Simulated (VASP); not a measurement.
# FeSi16 (a cell with a defect) in VASP: relaxation of the atoms with PBE

Aim: the relaxation of the atoms of FeSi16 (a cell with a defect) with PBE.

Program: VASP 6.6.1. These are calculated values, not measurements. Logs are shortened: lines on timing, memory, paths and dates and some standing lists are left out, and cuts for length are marked.

**1. The cell of the first run**

The cell holds a defect, 17 atoms: a = 7.679 Å, b = 7.679 Å, c = 7.679 Å, α = 60.00°, β = 60.00°, γ = 60.00°.

**2. Relaxation of the atoms, PBE, collinear spin, ferromagnetic start**

Contents of INCAR:

```
SYSTEM = FeSi16
PREC     = Accurate       ! precision mode
ENCUT    = 520            ! plane-wave cutoff, eV
EDIFF    = 1E-6           ! SCF threshold, eV
ISMEAR   = -1             ! smearing method
SIGMA    = 0.05           ! smearing width, eV
LREAL    = Auto         
LASPH    = .TRUE.         ! aspherical terms in the spheres
NELM     = 150            ! most SCF steps
ALGO     = Normal         ! electronic algorithm
ISIF     = 2              ! what is computed and relaxed
LWAVE    = .FALSE.        ! write WAVECAR
LCHARG   = .FALSE.        ! write CHGCAR
ISPIN    = 2              ! spin polarisation
MAGMOM   = 0 0 0 0 0 0 0 0 0 0 0 0 0 0 0 0 2.5 ! initial moments
LORBIT   = 11             ! projections on sites
LMAXMIX  = 4              ! l up to which the mixer works
GGA      = PE             ! functional
IBRION   = 2              ! ionic algorithm
NSW      = 45             ! ionic steps
EDIFFG   = -0.08          ! ionic threshold
KPAR     = 2
```

Contents of KPOINTS:

```
regular mesh
0
G
  2 2 2
  0 0 0
```

Contents of POSCAR:

```
FeSi16
1.0
    0.0000000000      5.4300000000      5.4300000000
    5.4300000000      0.0000000000      5.4300000000
    5.4300000000      5.4300000000      0.0000000000
Si Fe
16 1
Direct
    0.0000000000      0.0000000000      0.0000000000
    0.1250000000      0.1250000000      0.1250000000
    0.0000000000      0.0000000000      0.5000000000
    0.1250000000      0.1250000000      0.6250000000
    0.0000000000      0.5000000000      0.0000000000
    0.1250000000      0.6250000000      0.1250000000
    0.0000000000      0.5000000000      0.5000000000
    0.1250000000      0.6250000000      0.6250000000
    0.5000000000      0.0000000000      0.0000000000
    0.6250000000      0.1250000000      0.1250000000
    0.5000000000      0.0000000000      0.5000000000
    0.6250000000      0.1250000000      0.6250000000
    0.5000000000      0.5000000000      0.0000000000
    0.6250000000      0.6250000000      0.1250000000
    0.5000000000      0.5000000000      0.5000000000
    0.6250000000      0.6250000000      0.6250000000
    0.3765558000      0.8771383000      0.8779525000
```

Potentials or basis: VASP PAW PBE potentials, release 64 (Si, Fe).

Command:

```console
$ cat potpaw_PBE.64/Si/POTCAR potpaw_PBE.64/Fe/POTCAR > POTCAR
$ mpirun -np 4 vasp_std > vasp.out
```

OUTCAR:

```text
SYSTEM = FeSi16
   PREC = Accurate
   ENCUT = 520
   EDIFF = 1E-6
   ISMEAR = -1
   LREAL = Auto
   LASPH = .TRUE.
   NELM = 150
   ISIF = 2
   ISPIN = 2
   LORBIT = 11
   GGA = PE
   IBRION = 2
   NSW = 45
   EDIFFG = -0.08

 ion  position               nearest neighbor table
   1  0.000  0.000  0.000-   2 2.35   4 2.35   6 2.35  10 2.35  17 2.36
   2  0.125  0.125  0.125-   1 2.35   3 2.35   5 2.35   9 2.35  17 2.69
   3  0.000  0.000  0.500-   2 2.35   4 2.35   8 2.35  12 2.35
   4  0.125  0.125  0.625-   1 2.35   3 2.35   7 2.35  11 2.35  17 2.74
   5  0.000  0.500  0.000-   2 2.35   6 2.35   8 2.35  14 2.35
   6  0.125  0.625  0.125-   1 2.35   5 2.35   7 2.35  13 2.35  17 2.74
   7  0.000  0.500  0.500-   4 2.35   6 2.35   8 2.35  16 2.35
   8  0.125  0.625  0.625-   3 2.35   5 2.35   7 2.35  15 2.35
   9  0.500  0.000  0.000-  17 2.31  10 2.35  12 2.35  14 2.35   2 2.35
  10  0.625  0.125  0.125-   1 2.35   9 2.35  11 2.35  13 2.35
  11  0.500  0.000  0.500-   4 2.35  10 2.35  12 2.35  16 2.35  17 2.37
  12  0.625  0.125  0.625-   3 2.35   9 2.35  11 2.35  15 2.35  17 2.70
  13  0.500  0.500  0.000-   6 2.35  10 2.35  14 2.35  16 2.35  17 2.37
  14  0.625  0.625  0.125-   5 2.35   9 2.35  13 2.35  15 2.35  17 2.69
  15  0.500  0.500  0.500-   8 2.35  12 2.35  14 2.35  16 2.35
  16  0.625  0.625  0.625-   7 2.35  11 2.35  13 2.35  15 2.35  17 2.74
  17  0.377  0.877  0.878-   9 2.31   1 2.36  13 2.37  11 2.37   2 2.69  14 2.69  12 2.70   6 2.74
                             4 2.74  16 2.74

  LATTYP: Found a face centered cubic cell.
 ALAT       =    10.8600000000

  Lattice vectors:

 A1 = (   0.0000000000,   5.4300000000,   5.4300000000)
 A2 = (   5.4300000000,   0.0000000000,   5.4300000000)
 A3 = (   5.4300000000,   5.4300000000,   0.0000000000)

Analysis of symmetry for initial positions (statically):
=====================================================================
 Subroutine PRICEL returns:
 Original cell was already a primitive cell.

 Routine SETGRP: Setting up the symmetry group for a
 face centered cubic supercell.

 Subroutine GETGRP returns: Found  1 space group operations
 (whereof  1 operations were pure point group operations)
 out of a pool of 48 trial point group operations.

The static configuration has the point symmetry C_1 .

Analysis of symmetry for dynamics (positions and initial velocities):
=====================================================================
 Subroutine PRICEL returns:
 Original cell was already a primitive cell.

 Routine SETGRP: Setting up the symmetry group for a
 face centered cubic supercell.

 Subroutine GETGRP returns: Found  1 space group operations
 (whereof  1 operations were pure point group operations)
 out of a pool of 48 trial point group operations.

The dynamic configuration has the point symmetry C_1 .

Analysis of structural, dynamic, and magnetic symmetry:
=====================================================================
 Subroutine PRICEL returns:
 Original cell was already a primitive cell.

 Routine SETGRP: Setting up the symmetry group for a
 face centered cubic supercell.

 Subroutine GETGRP returns: Found  1 space group operations
 (whereof  1 operations were pure point group operations)
 out of a pool of 48 trial point group operations.

The overall configuration has the point symmetry C_1 .

 Subroutine INISYM returns: Found  1 space group operations
 (whereof  1 operations are pure point group operations),
 and found     1 'primitive' translations

----------------------------------------------------------------------------------------

                                     Primitive cell

  volume of cell :     320.2060

  direct lattice vectors                    reciprocal lattice vectors
     0.000000000  5.430000000  5.430000000    -0.092081031  0.092081031  0.092081031
     5.430000000  0.000000000  5.430000000     0.092081031 -0.092081031  0.092081031
     5.430000000  5.430000000  0.000000000     0.092081031  0.092081031 -0.092081031

  length of vectors
     7.679179644  7.679179644  7.679179644     0.159489025  0.159489025  0.159489025

  position of ions in fractional coordinates (direct lattice)
     0.000000000  0.000000000  0.000000000
     0.125000000  0.125000000  0.125000000
     0.000000000  0.000000000  0.500000000
     0.125000000  0.125000000  0.625000000
[... 57 lines left out ...]

 Found      8 irreducible k-points:

 Following reciprocal coordinates:
            Coordinates               Weight
  0.000000  0.000000  0.000000      1.000000
  0.500000  0.000000  0.000000      1.000000
  0.000000  0.500000  0.000000      1.000000
  0.000000  0.000000  0.500000      1.000000
  0.500000  0.500000  0.500000      1.000000
  0.500000  0.500000  0.000000      1.000000
  0.000000  0.500000  0.500000      1.000000
  0.500000  0.000000  0.500000      1.000000
   k-points           NKPTS =      8   k-points in BZ     NKDIM =      8   number of bands    NBANDS=     46
   number of dos      NEDOS =    301   number of ions     NIONS =     17
   total plane-waves  NPLWV = 216000
   dimension x,y,z NGX =    60 NGY =   60 NGZ =   60
   dimension x,y,z NGXF=   120 NGYF=  120 NGZF=  120
   ions per type =              16   1
   NGX,Y,Z   is equivalent  to a cutoff of  12.99, 12.99, 12.99 a.u.
   NGXF,Y,Z  is equivalent  to a cutoff of  25.98, 25.98, 25.98 a.u.
 SYSTEM =  FeSi16
   PREC   = accura    normal or accurate (medium, high low for compatibility)
   ISTART =      0    job   : 0-new  1-cont  2-samecut
   ICHARG =      2    charge: 1-file 2-atom 10-const
   ISPIN  =      2    spin polarized calculation?
   LNONCOLLINEAR =      F non collinear calculations
   LSORBIT =      F    spin-orbit coupling
   LASPH  =      T    aspherical Exc in radial PAW
   ENCUT  =  520.0 eV  38.22 Ry    6.18 a.u.  14.28 14.28 14.28*2*pi/ulx,y,z
   NELM   =    150;   NELMIN=  2; NELMDL= -5     # of ELM steps
   EDIFF  = 0.1E-05   stopping-criterion for ELM
   LREAL  =      T    real-space projection
   EDIFFG = -.8E-01   stopping-criterion for IOM
   NSW    =     45    number of steps for IOM
   IBRION =      2    ionic relax: 0-MD 1-quasi-New 2-CG
   NFREE  =      1    steps in history (QN), initial steepest desc. (CG)
   ISIF   =      2    stress and relaxation
   ISYM   =      2    0-nonsym 1-usesym 2-fastsym
   POTIM  = 0.5000    time-step for ionic-motion
   TEBEG  =    0.0;   TEEND  =   0.0 temperature during run
   PSTRESS=    0.0 pullay stress
   NELECT =      72.0000    total number of electrons
   NUPDOWN=      -1.0000    fix difference up-down
   EMIN   =  10.00;   EMAX   =-10.00  energy-range for DOS
   EFERMI =   0.00;   METHOD = LEGACY
   ISMEAR =    -1;   SIGMA  =   0.05  broadening in eV -4-tet -1-fermi 0-gaus
   EFERMI_NEDOS =   21; number of points for ismear=-14 and -15
   IALGO  =     38    algorithm
   IMIX   =      4    mixing-type and parameters
     AMIX     =   0.40;   BMIX     =  1.00
     AMIX_MAG =   1.60;   BMIX_MAG =  1.00
  volume/ion in A,a.u.               =      18.84       127.11
  Fermi-wavevector in a.u.,A,eV,Ry     =   0.995503  1.881228 13.483726  0.991026
  Thomas-Fermi vector in A             =   2.127527
   LORBIT       =     11    0 simple, 1 ext, 2 COOP (PROOUT), +10 PAW based schemes
   GGA     = PE    functional components
   LHFCALC =     F    Hartree Fock is set to
   AEXX    =    0.0000 exact exchange contribution
   IVDW    =     0    specifies the selected vdW correction
   LEPSILON=     F    determine dielectric tensor
   LRPA    =     F    only Hartree local field effects (RPA)
 conjugate gradient relaxation of ions
 spin polarized calculation
  energy-cutoff  :      520.00
  volume of cell :      320.21
 maximum number of plane-waves:      8646
 NGX is ok and might be reduce to    60

--------------------------------------- Ionic step        1  -------------------------------------------

 number of electron      72.0000002 magnetization       2.1837451

 Free energy of the ion-electron system (eV)
  ---------------------------------------------------
  ext. energy  EPLUGINS =         0.00000000
  ---------------------------------------------------
  free energy    TOTEN  =       -92.29735994 eV

  energy without entropy =      -92.24852869  energy(sigma->0) =      -92.27294431

------------------------ aborting loop because EDIFF is reached ----------------------------------------

  FORCE on cell =-STRESS in cart. coord.  units (eV):
  Direction    XX          YY          ZZ          XY          YZ          ZX
  --------------------------------------------------------------------------------------
  -------------------------------------------------------------------------------------
  Total        5.3223829      5.3202379      5.3181673      0.0849269      0.1109156      0.0997040
  in kB       26.6309838     26.6202513     26.6098908      0.4249386      0.5549756      0.4988771
  external PRESSURE =      26.6203753 kB  Pullay stress =       0.0000000 kB
[... 242 lines left out ...]
--------------------------------------- Ionic step        6  -------------------------------------------

 number of electron      72.0000004 magnetization       2.2050517

 Free energy of the ion-electron system (eV)
  ---------------------------------------------------
  ext. energy  EPLUGINS =         0.00000000
  ---------------------------------------------------
  free energy    TOTEN  =       -92.33156068 eV

  energy without entropy =      -92.28069917  energy(sigma->0) =      -92.30612993

 E-fermi :   6.3712     XC(G=0):  -9.6834

 val. band max:        6.3324781470   @ k =   0.0000   0.0000   0.0000
 cond. band min:       6.4721259165   @ k =   0.5000   0.5000   0.0000
 fundamental gap:      0.1396477695
 Fermi energy:         6.3712317737

 spin component 1

 k-point     1 :       0.0000    0.0000    0.0000
  band No.  band energies     occupation
      1      -6.0138      1.00000
      2      -3.6427      1.00000
      3      -3.6400      1.00000
      4      -3.6398      1.00000
      5      -3.6397      1.00000
      6      -2.0308      1.00000
[... 381 lines left out ...]
     45       9.2671      0.00000
     46      10.3022      0.00000
 Fermi energy:         6.3712317737

 spin component 2

 k-point     1 :       0.0000    0.0000    0.0000
  band No.  band energies     occupation
      1      -5.9773      1.00000
      2      -3.6108      1.00000
      3      -3.6041      1.00000
      4      -3.6036      1.00000
      5      -3.6036      1.00000
      6      -2.0026      1.00000
[... 425 lines left out ...]
  FREE ENERGIE OF THE ION-ELECTRON SYSTEM (eV)
  ---------------------------------------------------
  free  energy   TOTEN  =       -92.3315606846 eV

  energy  without entropy=      -92.2806991719  energy(sigma->0) =      -92.30612993

 reached required accuracy - stopping structural energy minimisation

 total charge

# of ion       s       p       d       tot
------------------------------------------
    1        0.733   0.963   0.000   1.696
    2        0.733   0.952   0.000   1.685
    3        0.741   0.948   0.000   1.689
    4        0.734   0.952   0.000   1.686
    5        0.741   0.948   0.000   1.689
    6        0.734   0.952   0.000   1.685
[... 9 lines left out ...]
   16        0.734   0.952   0.000   1.686
   17        0.374   0.415   6.522   7.311
--------------------------------------------------
tot         12.171  15.667   6.522  34.360

 magnetization (x)

# of ion       s       p       d       tot
------------------------------------------
    1        0.001   0.033   0.000   0.034
    2       -0.000   0.003   0.000   0.003
    3        0.001   0.008   0.000   0.010
    4       -0.000   0.003   0.000   0.002
    5        0.001   0.008   0.000   0.010
    6       -0.000   0.003   0.000   0.003
[... 9 lines left out ...]
   16       -0.000   0.003   0.000   0.002
   17        0.012   0.010   1.734   1.756
--------------------------------------------------
tot          0.021   0.189   1.734   1.944
```

Run time: 17 min. Hardware: 4 MPI ranks of AMD EPYC 7R13 (Zen 3), shared host; peak memory 0.45 GiB.

What came out:

- Free energy: -92.3316 eV
- Energy gained by relaxing: 2.0 meV/atom
- Ionic steps: 6
- Pressure after relaxing: 2.5 GPa
- Largest force after relaxing: 0.042 eV/Å
- Net moment: 2.21 μB per cell
- Site moments: Si +0.03, +0.00, +0.01, -0.00, +0.04 (each value once); Fe +1.76 μB
- Valence electrons inside the program's atomic spheres: Si 1.70, 1.69, 1.71 (each value once); Fe 7.31

Forces in eV/Å, atoms in the order of the input:
```
Si   0.006  0.002  0.001
Si  -0.007  0.007  0.007
Si   0.007 -0.011  0.008
Si   0.001  0.002 -0.002
Si   0.008  0.008 -0.011
Si   0.000 -0.001  0.002
Si  -0.007 -0.007 -0.007
Si   0.001  0.001  0.001
Si   0.008  0.008  0.007
Si   0.000  0.000 -0.001
Si   0.001  0.001  0.005
Si   0.009  0.009 -0.006
Si   0.002  0.005  0.001
Si   0.008 -0.007  0.008
Si  -0.011  0.007  0.008
Si   0.002  0.000 -0.001
Fe  -0.028 -0.025 -0.020
```

The path:
| step | energy change (eV) | largest force (eV/Å) | pressure (GPa) |
| --- | --- | --- | --- |
| 1 | 0.0000 | 0.6408 | 2.66 |
| 2 | -0.0323 | 0.0997 | 2.47 |
| 3 | -0.0324 | 0.1062 | 2.47 |
| 4 | -0.0336 | 0.0829 | 2.47 |
| 5 | -0.0337 | 0.0822 | 2.46 |
| 6 | -0.0342 | 0.0424 | 2.48 |

Final structure:
```
Si Fe
1.0
     0.00000    5.43000    5.43000
     5.43000    0.00000    5.43000
     5.43000    5.43000    0.00000
Si Fe
16 1
Cartesian
  0.0104 5.4191 5.4191
  1.3687 1.3588 1.3587
  8.1365 2.7237 5.4214
  4.0731 4.0619 1.3577
  8.1364 5.4214 2.7237
  4.0730 1.3578 4.0619
  5.4383 2.7233 2.7233
  6.7874 4.0724 4.0724
  0.0167 2.7317 2.7317
  1.3623 4.0768 4.0760
  2.7051 5.4202 2.7245
  4.0740 6.7889 4.0836
  2.7045 2.7251 5.4196
  4.0739 4.0837 6.7888
  5.4387 5.4215 5.4214
  6.7769 6.7880 6.7877
  9.5142 6.7979 6.7959
```

Levels at points of the mesh, in eV from the Fermi level:
Spin up:
```
           k point  band 34  band 35  band 36  band 37  band 38  band 39  band 40  band 41
(0.00, 0.00, 0.00)    -0.30    -0.25    -0.16    -0.16    -0.14     0.54     0.54     0.80
(0.50, 0.00, 0.00)    -0.86    -0.84    -0.32    -0.32     0.73     1.24     1.30     1.31
(0.00, 0.50, 0.00)    -0.86    -0.84    -0.32    -0.32     0.73     1.24     1.31     1.31
(0.00, 0.00, 0.50)    -0.86    -0.84    -0.32    -0.32     0.73     1.24     1.31     1.31
(0.50, 0.50, 0.50)    -0.85    -0.84    -0.32    -0.32     0.72     1.25     1.31     1.31
(0.50, 0.50, 0.00)    -1.46    -0.87    -0.86    -0.24     0.76     1.24     2.04     2.04
(0.00, 0.50, 0.50)    -1.46    -0.87    -0.86    -0.24     0.76     1.24     2.04     2.04
(0.50, 0.00, 0.50)    -1.46    -0.87    -0.86    -0.24     0.76     1.24     2.04     2.04
```
Spin down:
```tsv
k point	band 31	band 32	band 33	band 34	band 35	band 36	band 37	band 38	band 39	band 40
(0.00, 0.00, 0.00)	-0.85	-0.85	-0.08	-0.06	-0.06	-0.04	0.35	0.35	0.98	0.98
(0.50, 0.00, 0.00)	-1.08	-1.07	-0.69	-0.15	-0.13	0.61	0.62	0.85	1.34	1.41
(0.00, 0.50, 0.00)	-1.08	-1.07	-0.69	-0.15	-0.13	0.61	0.62	0.85	1.34	1.41
(0.00, 0.00, 0.50)	-1.08	-1.07	-0.69	-0.14	-0.13	0.61	0.62	0.85	1.34	1.41
(0.50, 0.50, 0.50)	-1.08	-1.08	-0.69	-0.15	-0.14	0.62	0.62	0.84	1.36	1.41
(0.50, 0.50, 0.00)	-1.68	-1.54	-0.91	-0.10	-0.09	0.10	1.06	1.25	1.48	2.05
(0.00, 0.50, 0.50)	-1.68	-1.54	-0.91	-0.11	-0.09	0.10	1.06	1.25	1.48	2.05
(0.50, 0.00, 0.50)	-1.68	-1.54	-0.91	-0.10	-0.09	0.10	1.06	1.25	1.48	2.05
```

Caveat: the k points lie up to 0.50 Å⁻¹ apart; the relaxation stopped at a loose force limit of 0.08 eV/Å, so its end isn't a converged minimum.
